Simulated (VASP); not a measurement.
ScAl3N4, 8 atoms in the cell. It takes space group Cm (No. 8, monoclinic). The conventional cell has a = 11.494 Å, b = 3.150 Å, c = 5.505 Å, α = 90.00°, β = 118.54°, γ = 90.00°. Within 2.6 Å of Sc (site symmetry m) lie 4 N at 1.99 to 2.05 Å. Al (site symmetry m) has 4 N at 1.85 to 1.94 Å within 2.5 Å. Al (site symmetry m) has 4 N at 1.86 to 1.92 Å within 2.5 Å. Within 2.5 Å of Al (site symmetry m) lie 4 N at 1.89 to 1.94 Å. Within 2.5 Å of N (site symmetry m) lie 3 Al at 1.89 to 1.90 Å and 1 Sc at 2.05 Å. N (site symmetry m) has 4 Al at 1.92 to 1.94 Å within 2.5 Å. N (site symmetry m) has 2 Al at 1.85 to 1.86 Å and 2 Sc at 1.99 Å within 2.5 Å. N (site symmetry m) has 3 Al at 1.88 to 1.89 Å and 1 Sc at 2.03 Å within 2.5 Å.  This cell differs from its parent crystal: strained cell.

| Item | Value |
| --- | --- |
| Program | VASP 6.6.1 |
| Task | single point |
| Functional | LDA |
| Potentials or basis | VASP PAW LDA potentials, release 64 (Sc_sv, Al, N) |
| Cutoff | 600 eV |
| k mesh | 8 × 6 × 8 |
| Occupations | gaussian, width 0.02 eV |
| Spin | no spin polarisation |
| Dipole correction | no |
| Further INCAR settings | ALGO = Normal; EDIFF = 1e-06; NBANDS = 30 |

Potentials or basis: VASP PAW LDA potentials, release 64 (Sc_sv, Al, N).

Command:

```console
$ cat potpaw_LDA.64/Sc_sv/POTCAR potpaw_LDA.64/Al/POTCAR potpaw_LDA.64/N/POTCAR > POTCAR
$ mpirun -np 1 vasp_std > vasp.out
```

Hardware: 1 thread of Oxide Virtual Turin-like Processor, with other jobs on the host.

**Question.** Estimate the wall time of this run.

**Answer.** Wall time 4.9 min on 1 thread of Oxide Virtual Turin-like Processor, on a shared host, peak memory 0.4 GiB. Counts: scf iterations 14, k points 114.
